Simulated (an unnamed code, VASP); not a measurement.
Ag in VASP and in the unnamed code

The input POSCAR:

```
Ag
1.0
    0.0000000000      2.0124535000      2.0124535000
    2.0124535000      0.0000000000      2.0124535000
    2.0124535000      2.0124535000      0.0000000000
Ag
1
Direct
    0.0000000000      0.0000000000      0.0000000000
```

INCAR.step1

```
PREC = Accurate
ENCUT = 520
ISMEAR = 0
SIGMA = 0.15
LREAL = F
LASPH = T
NELM = 60
NBANDS = 12
GGA = PE
ALGO = Normal
EDIFF = 1E-4
LWAVE = T
LCHARG = F
```

INCAR.step2

```
PREC = Accurate
ENCUT = 520
EDIFF = 1E-6
ISMEAR = 0
SIGMA = 0.15
LREAL = F
LASPH = T
NELM = 60
ALGO = Normal
ISIF = 2
LWAVE = F
LCHARG = F
METAGGA = R2SCAN
LMIXTAU = T
NBANDS = 12
ISTART = 1
```

KPOINTS

```
regular mesh
0
Gamma
  20 20 20
```

Input for the unnamed code:

```yaml
crystal:
  lattice:
    - [0.0, 2.0124535, 2.0124535]
    - [2.0124535, 0.0, 2.0124535]
    - [2.0124535, 2.0124535, 0.0]
  atoms:
    - { symbol: Ag, position: [0.0, 0.0, 0.0] }
basis:
  ecutwfc: 500
kpoints:
  mp_grid: { grid: [20, 20, 20] }
hamiltonian:
  xc: r2scan
scf:
  occupations: { method: gaussian, width: 0.15 }
output:
  forces: true
  stress: true
  eigenvalues: true
```

Change from the starting cell: strain -0.015 along x and y, -0.015 along z, atoms carried along.

Alike in both runs: task single point; functional r2SCAN; k mesh 20 × 20 × 20; occupations gaussian, width 0.15 eV; no spin polarisation.

```csv
,VASP,unnamed code
version,VASP 6.6.1,unnamed code
potentials or method,"VASP PAW PBE potentials, release 64 (Ag)","scalar-relativistic, plane waves, PAW"
plane-wave cutoff (eV),520,500
valence electrons in the cell,11,19
```

VASP gave:

* gap on the k mesh at the Fermi level (eV): none
* pressure (GPa): 7.4

Question: Which values does the unnamed code return?

Answer: gap on the k mesh at the Fermi level (eV): none; pressure (GPa): 7.2.

VASP's potentials were made for PBE, not for r2SCAN. A gap of «none» marks a metal or a gap that the smearing closes. VASP's potentials hold 11 valence electrons a cell and the unnamed code's 19, so a difference there can come from the potentials and not from the codes.

Time and hardware:

|  | VASP | unnamed code |
| --- | --- | --- |
| wall time | not given | 5.5 s |
| run on | 1 core | 1 thread |
| processor | Intel Xeon Platinum 8259CL (Skylake/Cascade Lake) | Intel Xeon Platinum 8488C (Sapphire Rapids) |
| launch command | `mpirun -np 1 vasp_std > vasp.out` | `dft run input.yaml --threads 1 --pin off --max-ram 2560MiB --backend cpu --events-out ev --progress --plain --runs-dir out` |

Each run was timed once on a shared host, so it is rough. A time includes anything else that the run computed. The unnamed code was a development build.
